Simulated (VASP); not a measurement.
Wanted: the native input for a VASP 6.6.1 run.

```
Task                   : single point
Functional             : PBE
Potentials or basis    : VASP PAW PBE potentials, release 64 (Ga_d, As)
Cutoff                 : 500 eV
k mesh                 : 10 × 10 × 10
Occupations            : gaussian, width 0.03 eV
Spin                   : no spin polarisation
Dipole correction      : no
Further INCAR settings : ALGO = Normal; EDIFF = 1e-06; NBANDS = 16
```

The structure of GaAs lies in POSCAR:

```
GaAs
1.0
    0.0000536165      2.8731296444      2.8732290177
    2.8717565469      0.0000960247      2.8731983351
    2.8714479636      2.8727701737      0.0004168510
Ga As
1 1
Direct
    0.0000001281      0.0000025712     -0.0000124520
    0.7499998719      0.7499974288      0.7500124520
```

The input as run:

INCAR

```
  ALGO = Normal
  EDIFF = 1E-6
  ENCUT = 500
  GGA = PE
  GGA_COMPAT = False
  ISIF = 2
  ISMEAR = 0
  LASPH = True
  LCHARG = True
  LELF = True
  LREAL = False
  LVHAR = True
  LWAVE = False
  NBANDS = 16
  NELM = 120
  PREC = Accurate
  SIGMA = 0.03
```

KPOINTS

```
k-points
0
Gamma
  10 10 10
```

Potentials or basis: VASP PAW PBE potentials, release 64 (Ga_d, As).

Launch:

```sh
$ cat potpaw_PBE.64/Ga_d/POTCAR potpaw_PBE.64/As/POTCAR > POTCAR
$ mpirun -np 1 vasp_std > vasp.out
```

Results of the run:

```json
{
  "Pressure": "0.1 GPa",
  "Band gap on the k mesh": "0.16 eV"
}
```

Caveat: semilocal functionals underestimate gaps, and a narrow one can read as zero.

It took 9.7 min on 1 thread of Oxide Virtual Turin-like Processor (shared host), peak memory 0.44 GiB.
